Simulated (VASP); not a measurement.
NaI:

```
Na I
1.0
     4.04054    0.00000    0.00000
     0.00000    4.04054    0.00000
     0.00000    0.00000    4.04054
Na I
1 1
Direct
  0.00000 0.00000 0.00000
  0.50000 0.50000 0.50000
```

Base run:

```yaml
Program: VASP 6.6.1
Functional: PBEsol
Potentials_or_basis: VASP PAW PBE potentials, release 64 (Na_pv, I)
Cutoff: 500 eV
k_mesh: 4 × 4 × 4, shifted
Occupations: gaussian, width 0.01 eV
Spin: no spin polarisation
```

Its results: band gap on the k mesh 4.08 eV (least direct gap 4.11 eV); pressure -0.9 GPa.

**Question.** After a change of settings the same cell gave: band gap on the k mesh 2.35 eV (least direct gap 2.83 eV); pressure 0.1 GPa. Which change was it?
A. functional from PBEsol to PBE-based global hybrid with 15 % exact exchange; cutoff from 500 eV to 400 eV; k mesh from 4 × 4 × 4, shifted to 4 × 4 × 4, through Γ
B. k mesh from 4 × 4 × 4, shifted to 4 × 4 × 4, through Γ; occupations from gaussian, width 0.01 eV to gaussian, width 0.05 eV
C. functional from PBEsol to PBE-based global hybrid with 50 % exact exchange; cutoff from 500 eV to 400 eV; k mesh from 4 × 4 × 4, shifted to 4 × 4 × 4, through Γ
D. k mesh from 4 × 4 × 4, shifted to 3 × 3 × 3, through Γ

**Answer.** D.

Caveats: some runs use coarse meshes; the structure was generated, so it needn't be the stable form of NaI; the PAW data sets were made with another functional, which shifts forces and pressure a little; spin-orbit coupling is left out, which moves the levels of the heavy elements; a shifted mesh leaves out Γ, where band edges can lie (at least some runs); an odd mesh through Γ misses points on the zone boundary, where band edges can lie (at least some runs).

Time and hardware: 8 timed runs behind this (inputs of 2 atoms) took 4.2 s to 3.3 min of wall time each (median 17 s), on one MPI rank of Intel Xeon Platinum 8259CL (Skylake/Cascade Lake). Of these: PBEsol single point (3 runs), 4.2 to 6.9 s each; PBE single point, 5.1 s. Launch command: `mpirun -np 1 vasp_std > vasp.out`. Each time covers all that its run computed. The hosts were shared, so the times are rough.
